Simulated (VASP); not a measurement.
A run of VASP 6.6.1 is set up as follows.

File INCAR:

```
SYSTEM = CoO
  PREC = Accurate
  ENCUT = 520
  EDIFF = 1E-8
  ISMEAR = -1
  SIGMA = 0.03
  LREAL = .False.
  LASPH = .True.
  NELM = 200
  ALGO = Normal
  ISIF = 2
  LWAVE = .False.
  LCHARG = .False.
  ISPIN = 2
  MAGMOM = 2 0
  LORBIT = 11
  LMAXMIX = 4
  GGA = CA
  LEFG = .True.
  NBANDS = 22
  GGA_COMPAT = .False.
```

The input KPOINTS:

```
Automatic mesh
0
Gamma
  13 13 15
  0 0 0
```

File POSCAR:

```
CoO
1.0
   -1.5441526540      1.5020076549      2.1072499549
    1.5020076549     -1.5441526540      2.1072499549
    1.5139926509      1.5139926509     -2.1374099580
Co O
1 1
Direct
    0.0000000000      0.0000000000      0.0000000000
    0.5000000000      0.5000000000      0.0000000000
```

Potentials or basis: VASP PAW LDA potentials, release 64 (Co_sv, O).

Run with:

```sh
$ cat potpaw_LDA.64/Co_sv/POTCAR potpaw_LDA.64/O/POTCAR > POTCAR
$ mpirun -np 1 vasp_std > vasp.out
```

Problem. Predict the pressure.

Solution. -21.3 GPa.

Problem. Estimate the site moments.

Solution. Co +2.33; O +0.28 μB.

Problem. Estimate the net moment.

Solution. 2.72 μB per cell.

Stress tensor (GPa, compression positive):
```
-21.18  -0.58  -0.22
 -0.58 -21.18  -0.22
 -0.22  -0.22 -21.65
```

Caveat: the cell differs from its parent crystal (equal xy, yz and zx shear strains of -2 %); the cell stands under tension; without QUAD_EFG the Cq values of the log hold for a quadrupole moment of 1 mb, not for the nuclei; a cell with one magnetic atom can't hold antiferromagnetic order, which such compounds often take.

Time and hardware: the VASP run behind this (2 atoms in its input) took 4.4 min on one MPI rank of Intel Xeon 6975P-C (Granite Rapids). The host was shared with other jobs.
